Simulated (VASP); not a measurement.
# W14S27 (a cell with a defect) in VASP: notebook

W14S27 (a cell with a defect) is run at these levels: PBE+D3(BJ); tasks: single point, relaxation of the atoms.

All numbers are computed with VASP 6.6.1; they aren't measurements. Logs are shortened: lines on timing, memory, paths and dates and some standing lists are left out, and cuts for length are marked.

## (1) The cell of the first run

The cell holds a defect, 41 atoms: a = 8.345 Å, b = 8.345 Å, c = 12.145 Å, α = 90.00°, β = 90.00°, γ = 120.00°.

## (2) Single point, PBE+D3(BJ) (atoms taken out, then relaxed in part)

File INCAR:

```
PREC = Accurate ; ENCUT = 520
EDIFF = 1E-6 ; ISMEAR = 0
SIGMA = 0.01 ; LREAL = Auto
LASPH = True ; NELM = 80
ALGO = Normal ; ISIF = 2
LWAVE = False ; LCHARG = True
GGA = PE ; IVDW = 12
LELF = True ; LVHAR = True
NBANDS = 205 ; LUSENCCL = False
```

File KPOINTS:

```
Automatic mesh
0
Gamma
  2 2 2
```

File POSCAR:

```
W14S27
1.0
    7.8852229175     -2.7315213444      0.0000000000
   -6.3081783340     -5.4630426888      0.0000000000
    0.0000000000      0.0000000000    -12.1448340132
W S
14 27
Direct
    0.0952380952      0.6190476190      0.2505358194
    0.3808921573      0.4762026297      0.2498804324
    0.9523927129      0.1905835669      0.2498488246
    0.6667390438      0.3333935570      0.2498804324
    0.2380830846      0.0475466704      0.2498804324
    0.8096194254      0.7618930014      0.2498488246
    0.5237021474      0.9046662889      0.2498488246
    0.3245720686      0.6645652855      0.7480114947
    0.6214147728      0.5250971264      0.7508145673
    0.1891885879      0.2391747893      0.7508145673
    0.9114217884      0.3897136457      0.7480114947
    0.4751109250      0.0928709414      0.7508145673
    0.0497204288      0.8028639259      0.7480114947
    0.7619047619      0.9523809524      0.7527359106
    0.3769018826      0.4786898725      0.8790820546
    0.9547928221      0.1997688721      0.8801350047
    0.6732165613      0.3373838317      0.8790820546
    0.2355958417      0.0410691529      0.8790820546
    0.8164046214      0.7594928922      0.8801350047
    0.5145168422      0.8978810929      0.8801350047
    0.3337078683      0.6667506204      0.3797906359
    0.6189895121      0.5238325844      0.3795780179
    0.1904531299      0.2380140706      0.3795780179
    0.9044713235      0.3805778460      0.3797906359
    0.4762716437      0.0952962022      0.3795780179
    0.0475350939      0.8098143908      0.3797906359
    0.7619047619      0.9523809524      0.3794796829
    0.0952380952      0.6190476190      0.6153986079
    0.3814358950      0.4785243349      0.6212045151
    0.9497189818      0.1907770102      0.6217921033
    0.6685170114      0.3328498193      0.6212045151
    0.2357613793      0.0457687029      0.6212045151
    0.8124865999      0.7645667325      0.6217921033
    0.5235087041      0.9017991144      0.6217921033
    0.3325253498      0.6664153669      0.1203789959
    0.6190260008      0.5238159975      0.1201767767
    0.1904697168      0.2380671461      0.1201767767
    0.9053185886      0.3817603645      0.1203789959
    0.4762185682      0.0952597135      0.1201767767
    0.0478703474      0.8089671257      0.1203789959
    0.7619047619      0.9523809524      0.1201119134
```

Potentials or basis: VASP PAW PBE potentials, release 64 (W_sv, S).

Launch:

```console
> cat potpaw_PBE.64/W_sv/POTCAR potpaw_PBE.64/S/POTCAR > POTCAR
> mpirun -np 1 vasp_std > vasp.out
```

OUTCAR:

```text
PREC = Accurate
   ENCUT = 520
   EDIFF = 1E-6
   ISMEAR = 0
   LREAL = Auto
   LASPH = True
   NELM = 80
   ISIF = 2
   GGA = PE
   IVDW = 12
 IVDW          = 12

 ion  position               nearest neighbor table
   1  0.095  0.619  0.251-  24 2.41  21 2.41  26 2.41  38 2.41  40 2.41  35 2.41   3 3.15   6 3.15
                             7 3.15   4 3.15   5 3.15   2 3.15
   2  0.381  0.476  0.250-  35 2.41  22 2.41  37 2.41  36 2.41  23 2.41  21 2.41   7 3.15   3 3.15
                             1 3.15   4 3.15   5 3.15   6 3.16
   3  0.952  0.191  0.250-  27 2.41  37 2.41  24 2.41  38 2.41  23 2.41  41 2.41   1 3.15   4 3.15
                             2 3.15   5 3.16   7 3.16   6 3.16
   4  0.667  0.333  0.250-  38 2.41  25 2.41  36 2.41  39 2.41  22 2.41  24 2.41   3 3.15   6 3.15
                             1 3.15   2 3.15   5 3.15   7 3.16
   5  0.238  0.048  0.250-  40 2.41  23 2.41  39 2.41  37 2.41  25 2.41  26 2.41   6 3.15   7 3.15
                             1 3.15   4 3.15   2 3.15   3 3.16
   6  0.810  0.762  0.250-  27 2.41  36 2.41  26 2.41  40 2.41  22 2.41  41 2.41   1 3.15   5 3.15
                             4 3.15   2 3.16   3 3.16   7 3.16
   7  0.524  0.905  0.250-  27 2.41  39 2.41  21 2.41  35 2.41  25 2.41  41 2.41   1 3.15   2 3.15
                             5 3.15   4 3.16   3 3.16   6 3.16
   8  0.325  0.665  0.748-  28 2.38  34 2.40  29 2.40  20 2.41  15 2.41  11 3.04  13 3.04  12 3.14
                            10 3.14  14 3.21   9 3.22
   9  0.621  0.525  0.751-  17 2.40  19 2.40  33 2.41  31 2.42  29 2.42  15 2.44  13 3.14  11 3.14
[... 36 lines left out ...]
  40  0.048  0.809  0.120-   1 2.41   5 2.41   6 2.41
  41  0.762  0.952  0.120-   3 2.41   7 2.41   6 2.41

  LATTYP: Found a hexagonal cell.
 ALAT       =     8.3449355488
 C/A-ratio  =     1.4553538421

  Lattice vectors:

 A1 = (   7.8852229175,  -2.7315213444,   0.0000000000)
 A2 = (  -6.3081783340,  -5.4630426888,   0.0000000000)
 A3 = (   0.0000000000,   0.0000000000, -12.1448340132)

Analysis of symmetry for initial positions (statically):
=====================================================================
 Subroutine PRICEL returns:
 Original cell was already a primitive cell.

 Routine SETGRP: Setting up the symmetry group for a
 hexagonal supercell.

 Subroutine GETGRP returns: Found  3 space group operations
 (whereof  1 operations were pure point group operations)
 out of a pool of 24 trial point group operations.

The static configuration has the point symmetry C_1 .
 The point group associated with its full space group is C_3 .

Analysis of symmetry for dynamics (positions and initial velocities):
=====================================================================
 Subroutine PRICEL returns:
 Original cell was already a primitive cell.

[... 178 lines left out ...]
   EMIN   =  10.00;   EMAX   =-10.00  energy-range for DOS
   EFERMI =   0.00;   METHOD = LEGACY
   ISMEAR =     0;   SIGMA  =   0.01  broadening in eV -4-tet -1-fermi 0-gaus
   EFERMI_NEDOS =   21; number of points for ismear=-14 and -15
   IALGO  =     38    algorithm
   IMIX   =      4    mixing-type and parameters
     AMIX     =   0.40;   BMIX     =  1.00
     AMIX_MAG =   1.60;   BMIX_MAG =  1.00
  volume/ion in A,a.u.               =      17.86       120.55
  Fermi-wavevector in a.u.,A,eV,Ry     =   1.289575  2.436942 22.626522  1.663002
  Thomas-Fermi vector in A             =   2.421459
   LORBIT       =      0    0 simple, 1 ext, 2 COOP (PROOUT), +10 PAW based schemes
   GGA     = PE    functional components
   LHFCALC =     F    Hartree Fock is set to
   AEXX    =    0.0000 exact exchange contribution
   IVDW    =    12    specifies the selected vdW correction
   LEPSILON=     F    determine dielectric tensor
   LRPA    =     F    only Hartree local field effects (RPA)
 non-spin polarized calculation
 Gauss-broadening in eV      SIGMA  =   0.01
  energy-cutoff  :      520.00
  volume of cell :      732.43
 maximum number of plane-waves:     19738
 NGX is ok and might be reduce to    64
   NGX = 31   NGY = 31   NGZ = 45

 number of electron     358.0000008 magnetization

 Free energy of the ion-electron system (eV)
  ---------------------------------------------------
  ext. energy  EPLUGINS =         0.00000000
  ---------------------------------------------------
  free energy    TOTEN  =      -323.59598928 eV

  energy without entropy =     -323.59598928  energy(sigma->0) =     -323.59598928

 E-fermi :   7.4892     XC(G=0): -10.9457

 val. band max:        7.4337923420   @ k =   0.0000   0.0000   0.0000
 cond. band min:       8.0775121785   @ k =   0.5000   0.0000   0.5000
 fundamental gap:      0.6437198365
 Fermi energy:         7.4892069798

 k-point     1 :       0.0000    0.0000    0.0000
  band No.  band energies     occupation
      1     -67.2110      2.00000
      2     -67.2034      2.00000
      3     -67.2034      2.00000
      4     -67.1809      2.00000
      5     -67.1653      2.00000
      6     -67.1653      2.00000
[... 765 lines left out ...]
    190       9.2414      0.00000
    191       9.2586      0.00000
 [bands above 191 left out]

------------------------ aborting loop because EDIFF is reached ----------------------------------------

 Edisp (eV)  -17.47622

 E6    (eV) :   -10.1123

 E8    (eV) :    -7.3640

  FORCE on cell =-STRESS in cart. coord.  units (eV):
  Direction    XX          YY          ZZ          XY          YZ          ZX
  --------------------------------------------------------------------------------------
  -------------------------------------------------------------------------------------
  Total      -8.31434    -8.31434    -0.30250     0.00000     0.00000     0.00000
  in kB     -18.18739   -18.18739    -0.66171     0.00000     0.00000     0.00000
  external pressure =      -12.35 kB  Pullay stress =        0.00 kB

 VOLUME and BASIS-vectors are now :
 -----------------------------------------------------------------------------
  energy-cutoff  :      520.00
  volume of cell :      732.43
      direct lattice vectors                 reciprocal lattice vectors
     7.885222918 -2.731521344  0.000000000     0.090585355 -0.104598958  0.000000000
    -6.308178334 -5.463042689  0.000000000    -0.045292677 -0.130748697 -0.000000000
     0.000000000  0.000000000-12.144834013     0.000000000 -0.000000000 -0.082339536

 POSITION                                       TOTAL-FORCE (eV/Angst)
 -----------------------------------------------------------------------------------
     -3.15409     -3.64203     -3.04272         0.000000      0.000000      0.002300
     -0.00055     -3.64193     -3.03476        -0.000484     -0.000511      0.001437
      6.30759     -3.64265     -3.03437        -0.000850      0.001075      0.002287
      3.15428     -3.64256     -3.03476         0.000684     -0.000164      0.001437
      1.57741     -0.91008     -3.03476        -0.000200      0.000674      0.001437
      1.57787     -6.37375     -3.03437        -0.000506     -0.001274      0.002287
[... 33 lines left out ...]
     -4.72564     -4.55018     -1.46198        -0.000948     -0.001066      0.002376
     -0.00000     -7.28406     -1.45874         0.000000     -0.000000      0.001374
 -----------------------------------------------------------------------------------
    total drift:                               -0.000014      0.000019      0.005820

  FREE ENERGIE OF THE ION-ELECTRON SYSTEM (eV)
  ---------------------------------------------------
  free  energy   TOTEN  =      -341.0722113208 eV

  energy  without entropy=     -341.0722113208  energy(sigma->0) =     -341.07221132
```

stdout:

```text
Offloading initialized ...    1 GPUs detected
 POSCAR found type information on POSCAR W S
 POSCAR found :  2 types and      41 ions
 scaLAPACK will be used selectively (only on CPU)
 LDA part: xc-table for (Slater+PW92), standard interpolation
 POSCAR, INCAR and KPOINTS ok, starting setup
 FFT: planning ... GRIDC
 FFT: planning ... GRID_SOFT
 FFT: planning ... GRID
 WAVECAR not read
 entering main loop
```

Run time: 2.3 min. Hardware: 1 × NVIDIA H100 80GB with 1 thread of AMD EPYC 7R13 (Zen 3), shared host; peak memory 1.8 GiB.

Results:

* Free energy: -341.0722 eV
* Pressure: -1.2 GPa
* Largest force: 0.019 eV/Å
* Band gap on the k mesh: 0.64 eV
* Dispersion energy per atom: -0.426 eV

Forces on the atoms (eV/Å):
```
W    0.000  0.000  0.002
W    0.000 -0.001  0.001
W   -0.001  0.001  0.002
W    0.001  0.000  0.001
W    0.000  0.001  0.001
W   -0.001 -0.001  0.002
W    0.001  0.000  0.002
W   -0.016  0.005  0.006
W   -0.008  0.001 -0.015
W    0.005  0.007 -0.015
W    0.004 -0.017  0.006
W    0.003 -0.008 -0.015
W    0.013  0.012  0.006
W    0.000  0.000 -0.010
S    0.000  0.004 -0.004
S    0.004 -0.002  0.000
S   -0.003 -0.002 -0.004
S    0.003 -0.002 -0.004
S    0.000  0.004  0.000
S   -0.003 -0.002  0.000
S    0.000 -0.001  0.001
S    0.000 -0.001  0.001
S   -0.001  0.001  0.001
S    0.001  0.001  0.001
S    0.001  0.001  0.001
S   -0.001  0.000  0.001
S    0.000  0.000  0.002
S    0.000  0.000 -0.019
S    0.002  0.001  0.007
S    0.003 -0.001  0.004
S   -0.001  0.001  0.007
S    0.000 -0.002  0.007
S   -0.001  0.003  0.004
S   -0.002 -0.002  0.004
S    0.001  0.000  0.002
S    0.000  0.000  0.001
S    0.000  0.000  0.001
S    0.000  0.001  0.002
S    0.000  0.000  0.001
S   -0.001 -0.001  0.002
S    0.000  0.000  0.001
```

Stress tensor (GPa, compression positive):
```
-1.82  0.00  0.00
 0.00 -1.82  0.00
 0.00  0.00 -0.07
```

Caveat: the k points lie up to 0.43 Å⁻¹ apart; the cell differs from its parent crystal (atoms taken out, then relaxed in part); spin-orbit coupling is left out, which moves the levels of the heavy elements.

## (3) Single point, PBE+D3(BJ), collinear spin (atoms taken out, then relaxed in part)

File INCAR:

```
PREC = Accurate ; ENCUT = 520
EDIFF = 1E-6 ; ISMEAR = 0
SIGMA = 0.01 ; LREAL = Auto
LASPH = True ; NELM = 150
ALGO = Normal ; ISIF = 2
LWAVE = False ; LCHARG = False
ISPIN = 2 ; MAGMOM = 0 0 0 0 0 0 0 0.333 0 0 0.333 0 0.333 0 0 0 0 0 0 0 0 0 0 0 0 0 0 0 0 0 0 0 0 0 0 0 0 0 0 0 0
LORBIT = 11 ; LMAXMIX = 4
GGA = PE ; IVDW = 12
NELECT = 357.0 ; NBANDS = 209
LUSENCCL = False
```

KPOINTS is that of step 2.

File POSCAR:

```
W14S27
1.0
    7.8852229175     -2.7315213444      0.0000000000
   -6.3081783340     -5.4630426888      0.0000000000
    0.0000000000      0.0000000000    -12.1448340132
W S
14 27
Direct
    0.0952380952      0.6190476190      0.2506247267
    0.3809122949      0.4761781567      0.2505517701
    0.9523480004      0.1905099335      0.2505104349
    0.6666944332      0.3333734193      0.2505517701
    0.2381075576      0.0475912811      0.2505517701
    0.8095905046      0.7619377139      0.2505104349
    0.5237757807      0.9046952097      0.2505104349
    0.3257736136      0.6648865795      0.7473199700
    0.6216527410      0.5249441014      0.7503860098
    0.1893416129      0.2395657825      0.7503860098
    0.9105415373      0.3885121007      0.7473199700
    0.4747199318      0.0926329733      0.7503860098
    0.0493991348      0.8037441770      0.7473199700
    0.7619047619      0.9523809524      0.7532148845
    0.3770002691      0.4789024672      0.8782779416
    0.9552198654      0.2005799563      0.8792535046
    0.6733307695      0.3372854452      0.8782779416
    0.2353832471      0.0409549448      0.8782779416
    0.8167886623      0.7590658489      0.8792535046
    0.5137057580      0.8974970519      0.8792535046
    0.3333089750      0.6666511232      0.3798743605
    0.6190590005      0.5238938465      0.3797889156
    0.1903918678      0.2380222969      0.3797889156
    0.9047707196      0.3809767393      0.3798743605
    0.4762634174      0.0952267138      0.3797889156
    0.0476345911      0.8095149947      0.3798743605
    0.7619047619      0.9523809524      0.3797794953
    0.0952380952      0.6190476190      0.6158966563
    0.3817628642      0.4785279018      0.6205514407
    0.9492236741      0.1901116431      0.6214623039
    0.6681936091      0.3325228501      0.6205514407
    0.2357578124      0.0460921052      0.6205514407
    0.8123165404      0.7650620402      0.6214623039
    0.5241740712      0.9019691738      0.6214623039
    0.3332225326      0.6665709127      0.1211282103
    0.6190838691      0.5238564247      0.1208870833
    0.1904292895      0.2380845872      0.1208870833
    0.9047769516      0.3810631817      0.1211282103
    0.4762011271      0.0952018452      0.1208870833
    0.0477148015      0.8095087627      0.1211282103
    0.7619047619      0.9523809524      0.1208506052
```

Potentials or basis: VASP PAW PBE potentials, release 64 (W_sv, S).

Launch:

```console
> cat potpaw_PBE.64/W_sv/POTCAR potpaw_PBE.64/S/POTCAR > POTCAR
> mpirun -np 1 vasp_std > vasp.out
```

It took 4.2 min on 1 × NVIDIA H100 80GB with 1 thread of AMD EPYC 7R13 (Zen 3), shared host; peak memory 2.2 GiB.

The run converged. Its results:

* Free energy: -348.1716 eV
* Largest force: 0.017 eV/Å
* Net moment: 0.00 μB per cell
* Valence electrons inside the program's atomic spheres: W 12.03, 12.02, 11.97, 12.01, 11.99 (each value once); S 3.71, 3.72 (each value once)
* Dispersion energy per atom: -0.426 eV

Forces in eV/Å, atoms in the order of the input:
```
W    0.000  0.000 -0.001
W   -0.003 -0.002  0.001
W    0.000  0.001  0.002
W    0.003 -0.001  0.001
W   -0.001  0.003  0.001
W   -0.001  0.000  0.002
W    0.001 -0.001  0.002
W    0.011  0.006  0.011
W   -0.005  0.008  0.003
W    0.010  0.001  0.003
W   -0.011  0.006  0.011
W   -0.004 -0.009  0.003
W    0.000 -0.012  0.011
W    0.000  0.000  0.010
S    0.005  0.000 -0.004
S    0.004  0.005 -0.012
S   -0.002  0.004 -0.004
S   -0.003 -0.004 -0.004
S   -0.007  0.001 -0.012
S    0.002 -0.006 -0.012
S   -0.001  0.000 -0.002
S    0.000  0.000  0.001
S    0.000  0.000  0.001
S    0.000 -0.001 -0.002
S    0.000  0.000  0.001
S    0.001  0.000 -0.002
S    0.000  0.000  0.002
S    0.000  0.000  0.012
S   -0.002 -0.001 -0.006
S    0.000  0.001 -0.002
S    0.002 -0.001 -0.006
S    0.000  0.002 -0.006
S   -0.001  0.000 -0.002
S    0.000 -0.001 -0.002
S   -0.001  0.001  0.004
S    0.000  0.000 -0.003
S    0.000  0.000 -0.003
S    0.000 -0.001  0.004
S    0.000  0.000 -0.003
S    0.001  0.001  0.004
S    0.000  0.000 -0.004
```

Levels at points of the mesh, in eV from the Fermi level:
Spin up:
| k point | band 174 | band 175 | band 176 | band 177 | band 178 | band 179 | band 180 | band 181 | band 182 | band 183 |
| --- | --- | --- | --- | --- | --- | --- | --- | --- | --- | --- |
| (0.00, 0.00, 0.00) | -0.56 | -0.54 | -0.54 | -0.39 | 0.02 | 0.83 | 1.58 | 1.58 | 2.15 | 2.15 |
| (0.50, 0.00, 0.00) | -0.32 | -0.26 | -0.18 | -0.10 | -0.04 | -0.02 | 1.41 | 1.58 | 2.21 | 2.26 |
| (0.00, 0.00, 0.50) | -0.56 | -0.55 | -0.55 | -0.29 | 0.52 | 0.63 | 1.59 | 1.59 | 2.38 | 2.48 |
| (0.50, 0.00, 0.50) | -0.20 | -0.17 | -0.17 | -0.09 | -0.09 | -0.09 | 1.40 | 1.62 | 2.44 | 2.49 |
Spin down:
```tsv
k point	band 175	band 176	band 177	band 178	band 179	band 180	band 181	band 182
(0.00, 0.00, 0.00)	-0.54	-0.54	-0.39	0.02	0.83	1.58	1.58	2.15
(0.50, 0.00, 0.00)	-0.26	-0.18	-0.10	-0.04	-0.02	1.41	1.58	2.21
(0.00, 0.00, 0.50)	-0.55	-0.55	-0.29	0.52	0.63	1.59	1.59	2.38
(0.50, 0.00, 0.50)	-0.17	-0.17	-0.09	-0.09	-0.09	1.40	1.62	2.44
```

Caveat: the k points lie up to 0.43 Å⁻¹ apart; the cell carries a net charge on a neutralising background, which shifts energy and pressure; the cell differs from its parent crystal (atoms taken out, then relaxed in part); the cell is charged against a uniform background, so pressure and absolute levels hang on convention; spin-orbit coupling is left out, which moves the levels of the heavy elements.

[end of part 1 of 2]
